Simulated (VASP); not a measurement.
Runs of VASP 6.6.1 on Ca. The structure is that of space group P6_3/mmc (No. 194), or close to it. The cells are those of the table. 

```tsv
cell	gap on the mesh (eV)	pressure (GPa)	largest force (eV/Å)
a = 4.037, b = 4.037, c = 6.157 Å, angles 90.0, 90.0, 119.7°, 2 atoms	none	-0.3	0.02
a = 3.803, b = 3.803, c = 6.936 Å, angles 90.0, 90.0, 119.7°, 2 atoms	none	-0.3	0.01
a = 4.145, b = 4.145, c = 5.841 Å, angles 90.0, 90.0, 119.7°, 2 atoms	none	-0.2	0.03
a = 3.695, b = 3.695, c = 7.350 Å, angles 90.0, 90.0, 119.7°, 2 atoms	none	(a)	0.01
```

Alike in all rows: task single point; level PBE; potentials or basis VASP PAW PBE potentials, release 64 (Ca_sv); no spin polarisation; k mesh 16 × 16 × 8; cutoff (eV) 520; smearing gaussian 0.15 eV.

Problem. Fill in the values left out.

Solution. (a) 0.1.

Caveats: the stress differs along the axes, from -4 to 2 GPa (at least some runs).

A gap of «none» marks levels without a gap at the run's occupations.

Run times: 4 timed runs behind this (PBE single point; inputs of 2 atoms) took 4.6 to 5.2 min of wall time each, on one MPI rank of Intel Xeon Platinum 8488C (Sapphire Rapids). Launch command: `mpirun -np 1 vasp_std > vasp.out`. The hosts were shared, so the times are rough.
